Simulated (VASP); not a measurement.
# V3Se4F (P6/mmm) in VASP: relaxation of cell and atoms with PBE

Aim: the relaxation of cell and atoms of V3Se4F with PBE.

Program: VASP 6.6.1. These are calculated values, not measurements. Logs are shortened: lines on timing, memory, paths and dates and some standing lists are left out, and cuts for length are marked.

**1. The cell of the first run**

The structure is hexagonal, space group P6/mmm (No. 191). Conventional cell: a = 5.422 Å, b = 5.422 Å, c = 7.262 Å, α = 90.00°, β = 90.00°, γ = 120.00°. V (site symmetry mmm) has 2 F at 2.71 Å and 4 V at 2.71 Å and 2 Se at 3.63 Å within 3.7 Å. Within 3.7 Å of Se (site symmetry mmm) lie 6 Se at 2.71 Å and 2 V at 3.63 Å. Se (site symmetry 6/mmm) has 6 Se at 2.71 Å and 2 F at 3.63 Å within 3.7 Å. Within 3.7 Å of F (site symmetry 6/mmm) lie 6 V at 2.71 Å and 2 Se at 3.63 Å.

The cell was generated, and may not be a known phase.

**2. Relaxation of cell and atoms, PBE, collinear spin, ferromagnetic start**

INCAR

```
ALGO     = Normal         # electronic algorithm
EDIFF    = 1E-6           # SCF threshold, eV
EDIFFG   = -0.08          # ionic threshold
ENCUT    = 600            # plane-wave cutoff, eV
GGA      = PE             # functional
IBRION   = 2              # ionic algorithm
ISIF     = 3              # what is computed and relaxed
ISMEAR   = 0              # smearing method
ISPIN    = 2              # spin polarisation
LASPH    = True           # aspherical terms in the spheres
LCHARG   = False          # write CHGCAR
LMAXMIX  = 4              # l up to which the mixer works
LORBIT   = 11             # projections on sites
LREAL    = False          # projectors in reciprocal space
LWAVE    = False          # write WAVECAR
MAGMOM   = 2 2 2 0 0 0 0 0 # initial moments
NELM     = 150            # most SCF steps
NSW      = 36             # ionic steps
PREC     = Accurate       # precision mode
SIGMA    = 0.15           # smearing width, eV
```

KPOINTS

```
k-points
0
Gamma
  3 3 2
```

POSCAR

```
V3Se4F
1.0
    5.4221349600      0.0000000000      0.0000000000
   -2.7110674800      4.6957066200      0.0000000000
    0.0000000000      0.0000000000      7.2620230200
V Se F
3 4 1
Direct
    0.5000000000      0.0000000000      0.0000000000
    0.0000000000      0.5000000000      0.0000000000
    0.5000000000      0.5000000000      0.0000000000
    0.5000000000      0.0000000000      0.5000000000
    0.0000000000      0.5000000000      0.5000000000
    0.5000000000      0.5000000000      0.5000000000
    0.0000000000      0.0000000000      0.5000000000
    0.0000000000      0.0000000000      0.0000000000
```

Potentials or basis: VASP PAW PBE potentials, release 64 (V_sv, Se, F).

Started as:

```console
$ cat potpaw_PBE.64/V_sv/POTCAR potpaw_PBE.64/Se/POTCAR potpaw_PBE.64/F/POTCAR > POTCAR
$ mpirun -np 1 vasp_std > vasp.out
```

OUTCAR:

```text
EDIFF = 1E-6
   EDIFFG = -0.08
   ENCUT = 600
   GGA = PE
   IBRION = 2
   ISIF = 3
   ISMEAR = 0
   ISPIN = 2
   LASPH = True
   LORBIT = 11
   LREAL = False
   NELM = 150
   NSW = 36
   PREC = Accurate

 ion  position               nearest neighbor table
   1  0.500  0.000  0.000-   2 2.71   3 2.71   3 2.71   2 2.71
   2  0.000  0.500  0.000-   3 2.71   3 2.71   1 2.71   1 2.71
   3  0.500  0.500  0.000-   2 2.71   2 2.71   1 2.71   1 2.71
   4  0.500  0.000  0.500-   7 2.71   7 2.71   5 2.71   6 2.71   6 2.71   5 2.71
   5  0.000  0.500  0.500-   6 2.71   6 2.71   7 2.71   7 2.71   4 2.71   4 2.71
   6  0.500  0.500  0.500-   5 2.71   5 2.71   7 2.71   4 2.71   4 2.71   7 2.71
   7  0.000  0.000  0.500-   4 2.71   4 2.71   6 2.71   5 2.71   5 2.71   6 2.71
   8  0.000  0.000  0.000-

  LATTYP: Found a hexagonal cell.
 ALAT       =     5.4221349600
 C/A-ratio  =     1.3393290786

  Lattice vectors:

 A1 = (   5.4221349600,   0.0000000000,   0.0000000000)
 A2 = (  -2.7110674800,   4.6957066200,   0.0000000000)
 A3 = (   0.0000000000,   0.0000000000,   7.2620230200)

Analysis of symmetry for initial positions (statically):
=====================================================================
 Subroutine PRICEL returns:
 Original cell was already a primitive cell.

 Routine SETGRP: Setting up the symmetry group for a
 hexagonal supercell.

 Subroutine GETGRP returns: Found 24 space group operations
 (whereof 24 operations were pure point group operations)
 out of a pool of 24 trial point group operations.

The static configuration has the point symmetry D_6h.

Analysis of symmetry for dynamics (positions and initial velocities):
=====================================================================
 Subroutine PRICEL returns:
 Original cell was already a primitive cell.

 Routine SETGRP: Setting up the symmetry group for a
 hexagonal supercell.

 Subroutine GETGRP returns: Found 24 space group operations
 (whereof 24 operations were pure point group operations)
 out of a pool of 24 trial point group operations.

The dynamic configuration has the point symmetry D_6h.

Analysis of structural, dynamic, and magnetic symmetry:
=====================================================================
 Subroutine PRICEL returns:
 Original cell was already a primitive cell.

 Routine SETGRP: Setting up the symmetry group for a
 hexagonal supercell.

 Subroutine GETGRP returns: Found 24 space group operations
 (whereof 24 operations were pure point group operations)
 out of a pool of 24 trial point group operations.

The overall configuration has the point symmetry D_6h.

 Subroutine INISYM returns: Found 24 space group operations
 (whereof 24 operations are pure point group operations),
 and found     1 'primitive' translations

----------------------------------------------------------------------------------------

                                     Primitive cell

  volume of cell :     184.8966

  direct lattice vectors                    reciprocal lattice vectors
     5.422134960  0.000000000  0.000000000     0.184429198  0.106480247  0.000000000
    -2.711067480  4.695706620  0.000000000     0.000000000  0.212960494  0.000000000
     0.000000000  0.000000000  7.262023020     0.000000000  0.000000000  0.137702676

  length of vectors
     5.422134960  5.422134962  7.262023020     0.212960494  0.212960494  0.137702676

  position of ions in fractional coordinates (direct lattice)
     0.500000000  0.000000000  0.000000000
     0.000000000  0.500000000  0.000000000
     0.500000000  0.500000000  0.000000000
     0.500000000  0.000000000  0.500000000
     0.000000000  0.500000000  0.500000000
     0.500000000  0.500000000  0.500000000
     0.000000000  0.000000000  0.500000000
     0.000000000  0.000000000  0.000000000

  ion indices of the primitive-cell ions
   primitive index   ion index
                 1           1
                 2           2
                 3           3
                 4           4
                 5           5
                 6           6
                 7           7
                 8           8

----------------------------------------------------------------------------------------

 KPOINTS: k-points

Automatic generation of k-mesh.
 Grid dimensions read from file:
 generate k-points for:    3    3    2

 Generating k-lattice:

  Cartesian coordinates                     Fractional coordinates (reciprocal lattice)
     0.061476399  0.035493416  0.000000000     0.333333333  0.000000000  0.000000000
     0.000000000  0.070986831  0.000000000     0.000000000  0.333333333  0.000000000
     0.000000000  0.000000000  0.068851338     0.000000000  0.000000000  0.500000000

  Length of vectors
     0.070986831  0.070986831  0.068851338

  Shift w.r.t. Gamma in fractional coordinates (k-lattice)
     0.000000000  0.000000000  0.000000000

 Subroutine IBZKPT returns following result:
 ===========================================

 Found      6 irreducible k-points:

 Following reciprocal coordinates:
            Coordinates               Weight
  0.000000  0.000000  0.000000      1.000000
  0.333333 -0.000000  0.000000      6.000000
  0.333333  0.333333  0.000000      2.000000
  0.000000  0.000000  0.500000      1.000000
  0.333333 -0.000000  0.500000      6.000000
  0.333333  0.333333  0.500000      2.000000
   k-points           NKPTS =      6   k-points in BZ     NKDIM =      6   number of bands    NBANDS=     45
   number of dos      NEDOS =    301   number of ions     NIONS =      8
   total plane-waves  NPLWV = 138240
   dimension x,y,z NGX =    48 NGY =   48 NGZ =   60
   dimension x,y,z NGXF=    96 NGYF=   96 NGZF=  120
   ions per type =               3   4   1
   NGX,Y,Z   is equivalent  to a cutoff of  14.72, 14.72, 13.74 a.u.
   NGXF,Y,Z  is equivalent  to a cutoff of  29.43, 29.43, 27.47 a.u.
 SYSTEM =  unknown system
   PREC   = accura    normal or accurate (medium, high low for compatibility)
   ISTART =      0    job   : 0-new  1-cont  2-samecut
   ICHARG =      2    charge: 1-file 2-atom 10-const
   ISPIN  =      2    spin polarized calculation?
   LNONCOLLINEAR =      F non collinear calculations
   LSORBIT =      F    spin-orbit coupling
   LASPH  =      T    aspherical Exc in radial PAW
   ENCUT  =  600.0 eV  44.10 Ry    6.64 a.u.  10.83 10.83 14.50*2*pi/ulx,y,z
   NELM   =    150;   NELMIN=  2; NELMDL= -5     # of ELM steps
   EDIFF  = 0.1E-05   stopping-criterion for ELM
   LREAL  =      F    real-space projection
   EDIFFG = -.8E-01   stopping-criterion for IOM
   NSW    =     36    number of steps for IOM
   IBRION =      2    ionic relax: 0-MD 1-quasi-New 2-CG
   NFREE  =      1    steps in history (QN), initial steepest desc. (CG)
   ISIF   =      3    stress and relaxation
   ISYM   =      2    0-nonsym 1-usesym 2-fastsym
   POTIM  = 0.5000    time-step for ionic-motion
   TEBEG  =    0.0;   TEEND  =   0.0 temperature during run
   PSTRESS=    0.0 pullay stress
   NELECT =      70.0000    total number of electrons
   NUPDOWN=      -1.0000    fix difference up-down
   EMIN   =  10.00;   EMAX   =-10.00  energy-range for DOS
   EFERMI =   0.00;   METHOD = LEGACY
   ISMEAR =     0;   SIGMA  =   0.15  broadening in eV -4-tet -1-fermi 0-gaus
   EFERMI_NEDOS =   21; number of points for ismear=-14 and -15
   IALGO  =     38    algorithm
   IMIX   =      4    mixing-type and parameters
     AMIX     =   0.40;   BMIX     =  1.00
     AMIX_MAG =   1.60;   BMIX_MAG =  1.00
  volume/ion in A,a.u.               =      23.11       155.97
  Fermi-wavevector in a.u.,A,eV,Ry     =   1.184308  2.238017 19.083323  1.402585
  Thomas-Fermi vector in A             =   2.320525
   LORBIT       =     11    0 simple, 1 ext, 2 COOP (PROOUT), +10 PAW based schemes
   GGA     = PE    functional components
   LHFCALC =     F    Hartree Fock is set to
   AEXX    =    0.0000 exact exchange contribution
   IVDW    =     0    specifies the selected vdW correction
   LEPSILON=     F    determine dielectric tensor
   LRPA    =     F    only Hartree local field effects (RPA)
 conjugate gradient relaxation of ions
 spin polarized calculation
 Gauss-broadening in eV      SIGMA  =   0.15
  energy-cutoff  :      600.00
  volume of cell :      184.90
 maximum number of plane-waves:      6189
 NGX is ok and might be reduce to    48

--------------------------------------- Ionic step        1  -------------------------------------------

 number of electron      70.0000005 magnetization       9.1012013

 Free energy of the ion-electron system (eV)
  ---------------------------------------------------
  ext. energy  EPLUGINS =         0.00000000
  ---------------------------------------------------
  free energy    TOTEN  =       -36.25128062 eV

  energy without entropy =      -36.15081552  energy(sigma->0) =      -36.20104807

------------------------ aborting loop because EDIFF is reached ----------------------------------------

  FORCE on cell =-STRESS in cart. coord.  units (eV):
  Direction    XX          YY          ZZ          XY          YZ          ZX
  --------------------------------------------------------------------------------------
  -------------------------------------------------------------------------------------
  Total        5.9937605      5.9937605    -10.2499609      0.0000000      0.0000000      0.0000000
  in kB       51.9375035     51.9375035    -88.8185939      0.0000000      0.0000000      0.0000000
  external PRESSURE =       5.0188044 kB  Pullay stress =       0.0000000 kB
[... 109 lines left out ...]
  FREE ENERGIE OF THE ION-ELECTRON SYSTEM (eV)
  ---------------------------------------------------
  free  energy   TOTEN  =       -37.6804321193 eV

  energy  without entropy=      -37.5996236225  energy(sigma->0) =      -37.64002787

 E-fermi :   4.1730     XC(G=0):  -9.8193

 val. band max:        4.1609785253   @ k =   0.0000   0.0000   0.5000
 cond. band min:       4.1840630082   @ k =   0.3333   0.3333   0.0000
 fundamental gap:      0.0230844829
 Fermi energy:         4.1730349855

 spin component 1

 k-point     1 :       0.0000    0.0000    0.0000
  band No.  band energies     occupation
      1     -60.7164      1.00000
      2     -60.7115      1.00000
      3     -60.7115      1.00000
      4     -34.7212      1.00000
      5     -34.7212      1.00000
      6     -34.7003      1.00000
[... 568 lines left out ...]
     44       7.9858      0.00000
     45       7.9858      0.00000

 E-fermi :   4.1858     XC(G=0):  -9.8986

 val. band max:        4.1175441525   @ k =   0.3333  -0.0000   0.0000
 cond. band min:       4.1977466934   @ k =   0.0000   0.0000   0.0000
 fundamental gap:      0.0802025409
 Fermi energy:         4.1857776913

 spin component 1

 k-point     1 :       0.0000    0.0000    0.0000
  band No.  band energies     occupation
      1     -60.3289      1.00000
      2     -60.3211      1.00000
      3     -60.3211      1.00000
      4     -34.2830      1.00000
      5     -34.2830      1.00000
      6     -34.2505      1.00000
[... 568 lines left out ...]
     44       5.7771      0.00000
     45       6.0147      0.00000

[... ionic steps 4 to 15 ...]

--------------------------------------- Ionic step       16  -------------------------------------------

 number of electron      69.9999989 magnetization      -0.0087162

------------------------ aborting loop because EDIFF is reached ----------------------------------------
[... 81 lines left out ...]
 number of electron      69.9999991 magnetization       0.0007241

 number of electron      69.9999991 magnetization      -0.0028164

 Free energy of the ion-electron system (eV)
  ---------------------------------------------------
  ext. energy  EPLUGINS =         0.00000000
  ---------------------------------------------------
  free energy    TOTEN  =       -39.47040959 eV

  energy without entropy =      -39.38644747  energy(sigma->0) =      -39.42842853

 E-fermi :   6.2359     XC(G=0): -10.7615

 val. band max:        6.2262023603   @ k =   0.3333   0.3333   0.0000
 cond. band min:       6.2616684271   @ k =   0.3333   0.3333   0.5000
 fundamental gap:      0.0354660668
 Fermi energy:         6.2358528327

 spin component 1

 k-point     1 :       0.0000    0.0000    0.0000
  band No.  band energies     occupation
      1     -58.3016      1.00000
      2     -58.2757      1.00000
      3     -58.2757      1.00000
      4     -32.2682      1.00000
      5     -32.2418      1.00000
      6     -32.2418      1.00000
[... 603 lines left out ...]
  FREE ENERGIE OF THE ION-ELECTRON SYSTEM (eV)
  ---------------------------------------------------
  free  energy   TOTEN  =       -39.4704095906 eV

  energy  without entropy=      -39.3864474715  energy(sigma->0) =      -39.42842853

 reached required accuracy - stopping structural energy minimisation

 total charge

# of ion       s       p       d       tot
------------------------------------------
    1        2.221   6.129   3.031  11.381
    2        2.221   6.129   3.031  11.381
    3        2.221   6.129   3.031  11.381
    4        1.491   2.274   0.076   3.840
    5        1.491   2.274   0.076   3.840
    6        1.491   2.274   0.076   3.840
    7        1.556   2.004   0.051   3.612
    8        1.765   4.213   0.000   5.977
--------------------------------------------------
tot         14.455  31.425   9.373  55.253

 magnetization (x)

# of ion       s       p       d       tot
------------------------------------------
    1       -0.000  -0.000  -0.001  -0.001
    2       -0.000  -0.000  -0.001  -0.001
    3       -0.000  -0.000  -0.001  -0.001
    4        0.000   0.000  -0.000   0.000
    5        0.000   0.000  -0.000   0.000
    6        0.000   0.000  -0.000   0.000
    7        0.000  -0.000   0.000  -0.000
    8       -0.000   0.000   0.000   0.000
--------------------------------------------------
tot          0.000   0.000  -0.003  -0.003
```

Run time: 63 min. Hardware: 1 thread of Intel Xeon 8259CL, shared host; peak memory 0.56 GiB.

Results:

```
Free energy                                           : -39.4704 eV
Relaxed volume                                        : 17.96 Å³/atom
Relaxed cell                                          : a = 5.911 Å, b = 5.911 Å, c = 4.748 Å, α = 90.00°, β = 90.00°, γ = 120.00°
Space group after relaxing (to 0.1 Å)                 : P6/mmm (No. 191)
Energy gained by relaxing                             : 402.4 meV/atom
Ionic steps                                           : 18
Pressure after relaxing                               : 0.0 GPa
Band gap on the k mesh                                : zero (filled and empty bands overlap)
Net moment                                            : 0.00 μB per cell
Valence electrons inside the program's atomic spheres : V 11.38; Se 3.84, 3.61 (each value once); F 5.98
```

Step by step:
```
step  energy change (eV)  largest force (eV/Å)  pressure (GPa)  volume (Å³)
   1              0.0000                0.0000            0.50       184.90
   2             -0.9476                0.0000           -3.78       186.23
   3             -1.4292                0.0000           -6.74       186.40
   4             -1.8599                0.0000           -8.14       183.96
   5             -0.0205                0.0000           18.43       166.68
   6             -0.1644                0.0000          -13.70       183.41
   7             -2.0291                0.0000          -10.09       177.00
   8             -1.9183                0.0000           -2.42       172.35
   9             -2.1165                0.0000           -9.19       176.28
  10             -2.0809                0.0000           -0.13       165.04
  11             -2.3277                0.0000           -5.46       170.62
  12             -2.6042                0.0000           -5.05       165.17
  13             -3.1687                0.0000           -2.20       149.24
  14             -1.8301                0.0000           18.21       119.38
  15             -3.2163                0.0000           -0.88       144.85
  16             -3.2175                0.0000           -0.34       143.72
  17             -3.2176                0.0000           -0.52       144.24
  18             -3.2191                0.0000            0.03       143.66
```

Final structure:
```cif
data_structure
_symmetry_space_group_name_H-M 'P 1'
_symmetry_Int_Tables_number 1
_cell_length_a 5.9107
_cell_length_b 5.9107
_cell_length_c 4.7481
_cell_angle_alpha 90.000
_cell_angle_beta 90.000
_cell_angle_gamma 120.000
_cell_volume 143.66
loop_
_atom_site_label
_atom_site_type_symbol
_atom_site_fract_x
_atom_site_fract_y
_atom_site_fract_z
_atom_site_occupancy
V1 V 0.50000 0.00000 0.00000 1
V2 V 0.00000 0.50000 0.00000 1
V3 V 0.50000 0.50000 0.00000 1
Se1 Se 0.50000 0.00000 0.50000 1
Se2 Se 0.00000 0.50000 0.50000 1
Se3 Se 0.50000 0.50000 0.50000 1
Se4 Se 0.00000 0.00000 0.50000 1
F1 F 0.00000 0.00000 0.00000 1
```

Caveat: the k points lie up to 0.66 Å⁻¹ apart in the final cell; the volume moved by over 15 % at a fixed basis, so the end points are rough; the moments typed at the start vanished in this run; semilocal functionals often make such compounds metallic where correlation or magnetic order opens a gap, which also shifts bond lengths. With open d or f shells a metallic result of PBE can be an artefact of self-interaction; +U or a hybrid may open a gap.

The gap in the log of VASP goes by the Fermi energy; the results here count the filled bands.